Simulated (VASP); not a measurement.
A run of VASP 6.6.1 is set up as follows.

File POSCAR:

```
CeO2
1.0
    0.0000000000      2.7682289591      2.7682289591
    2.7682289591      0.0000000000      2.7682289591
    2.7682289591      2.7682289591      0.0000000000
Ce O
1 2
Direct
    0.0000000000      0.0000000000      0.0000000000
    0.2500000000      0.2500000000      0.2500000000
    0.7500000000      0.7500000000      0.7500000000
```

The input INCAR.step1:

```
ALGO = Normal
EDIFF = 1E-4
ENCUT = 520
GGA = PE
ISMEAR = -1
LASPH = T
LCHARG = F
LREAL = F
LWAVE = T
NBANDS = 19
NELM = 60
PREC = Accurate
SIGMA = 0.1
```

File INCAR.step2:

```
ALGO = Normal
EDIFF = 1E-6
ENCUT = 520
ISIF = 2
ISMEAR = -1
ISTART = 1
LASPH = T
LCHARG = F
LMIXTAU = T
LREAL = F
LWAVE = F
METAGGA = R2SCAN
NBANDS = 19
NELM = 60
PREC = Accurate
SIGMA = 0.1
```

KPOINTS

```
k-points
0
Gamma
  11 11 11
```

Potentials or basis: VASP PAW PBE potentials, release 64 (Ce, O).

Command:

```console
$ cat potpaw_PBE.64/Ce/POTCAR potpaw_PBE.64/O/POTCAR > POTCAR
$ cp INCAR.step1 INCAR
$ mpirun -np 1 vasp_std > vasp.out
$ cp INCAR.step2 INCAR
$ mpirun -np 1 vasp_std > vasp.out
```

Task: Estimate the pressure.

Result: -9.4 GPa.

Task: Predict the band gap on the k mesh.

Result: 1.99 eV (least direct gap 2.07 eV).

Caveat: the cell stands under tension; the PAW data sets were made with another functional, which shifts forces and pressure a little; spin-orbit coupling is left out, which moves the levels of the heavy elements; an odd mesh through Γ misses points on the zone boundary, where band edges can lie.

Cost: the r2SCAN single point behind this (3 atoms in its input) took 2 min of wall time on one MPI rank of Intel Xeon 6975P-C (Granite Rapids). The host was shared with other jobs, which can slow a run.
